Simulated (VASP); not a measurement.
Here is a VASP 6.6.1 calculation.

INCAR

```
SYSTEM = Rb3AlP2
PREC     = Accurate       ! precision mode
ENCUT    = 500            ! plane-wave cutoff, eV
EDIFF    = 1E-6           ! SCF threshold, eV
ISMEAR   = -1             ! smearing method
SIGMA    = 0.1            ! smearing width, eV
LREAL    = .FALSE.        ! projectors in reciprocal space
LASPH    = .TRUE.         ! aspherical terms in the spheres
NELM     = 120            ! most SCF steps
ALGO     = Normal         ! electronic algorithm
ISIF     = 2              ! what is computed and relaxed
LWAVE    = .FALSE.        ! write WAVECAR
LCHARG   = .TRUE.         ! write CHGCAR
LELF     = .TRUE.         ! ELF
LVHAR    = .TRUE.       
NBANDS   = 52             ! bands
GGA_COMPAT= .FALSE.
```

The input KPOINTS:

```
regular mesh
0
G
  4 4 3
  0 0 0
```

File POSCAR:

```
Rb3AlP2
1.0
    4.8135640000      4.6600640000      0.0000000000
    4.8135640000     -4.6600640000      0.0000000000
    3.3354830000      0.0000000000     -8.9069370000
Al Rb P
2 6 4
Direct
    0.2147000000      0.7853000000      0.7500000000
    0.7853000000      0.2147000000      0.2500000000
    0.1562700000      0.8437300000      0.2500000000
    0.8437300000      0.1562700000      0.7500000000
    0.3419900000      0.2422500000      0.4823000000
    0.7577500000      0.6580100000      0.0177000000
    0.6580100000      0.7577500000      0.5177000000
    0.2422500000      0.3419900000      0.9823000000
    0.0994100000      0.6579500000      0.6448400000
    0.3420500000      0.9005900000      0.8551600000
    0.9005900000      0.3420500000      0.3551600000
    0.6579500000      0.0994100000      0.1448400000
```

Potentials or basis: VASP PAW LDA potentials, release 64 (Al, Rb_sv, P).

Run with:

```sh
$ cat potpaw_LDA.64/Al/POTCAR potpaw_LDA.64/Rb_sv/POTCAR potpaw_LDA.64/P/POTCAR > POTCAR
$ mpirun -np 1 vasp_std > vasp.out
```

(1) Estimate the largest force.

(2) Predict the pressure.

Results:

(1) 12.958 eV/Å.

(2) 11.5 GPa.

Caveat: the stress differs along the axes, from -1 to 26 GPa; forces of over 1 eV/Å act on the atoms, so gaps and moduli don't describe the material at rest.

The LDA single point behind this (12 atoms in its input) took 7.2 min (wall time) on one MPI rank of Intel Xeon (Emerald Rapids). The host was shared, so the time is rough.
